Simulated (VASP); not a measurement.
# Sb: single point with PBE

Sb, a slab with vacuum:

```xyz
4
Lattice="5.1294 0.0000 0.0000 0.0000 4.2401 0.0000 0.0000 0.0000 29.0217" Properties=species:S:1:pos:R:3 pbc="T T T"
Sb    0.3048    0.0000   10.8894
Sb    2.2599    2.1200   10.8894
Sb    2.8695    2.1200    8.1106
Sb    4.8246    0.0000    8.1106
```

| Quantity | Value |
| --- | --- |
| Program | VASP 6.6.1 |
| Task | single point |
| Functional | PBE |
| Potentials or basis | VASP PAW PBE potentials, release 64 (Sb_d_GW) |
| Cutoff | 400 eV |
| k mesh | 6 × 6 × 1 |
| Occupations | fermi-dirac, width 0.02 eV |
| Spin | no spin polarisation |

| Item | Value |
| --- | --- |
| Largest force | 0.253 eV/Å |

Forces in eV/Å, atoms in the order of the input:
```
Sb  -0.200  0.000  0.155
Sb   0.200  0.000  0.155
Sb  -0.200  0.000 -0.155
Sb   0.200  0.000 -0.155
```

Levels at points of the mesh, in eV from the Fermi level:
```csv
k point,band 26,band 27,band 28,band 29,band 30,band 31,band 32,band 33,band 34,band 35
"(0.00, 0.00, 0.00)",-3.48,-2.74,-1.84,-1.41,-0.44,0.27,1.56,1.92,2.43,3.46
"(0.50, 0.00, 0.00)",-2.63,-1.76,-1.76,-0.80,-0.80,0.90,0.90,1.79,1.79,2.04
"(0.00, 0.50, 0.00)",-3.02,-2.12,-2.12,-1.88,-1.88,0.67,0.67,0.95,0.95,2.11
"(0.50, 0.50, 0.00)",-4.40,-3.59,-3.59,-1.72,-1.72,1.91,1.91,3.66,3.66,4.25
```

Run time: 10 min on 1 thread of AMD EPYC 7R13 Processor (Zen 3), on a shared host, peak memory 0.54 GiB.

Caveat: spin-orbit coupling is left out, which moves the levels of the heavy elements.
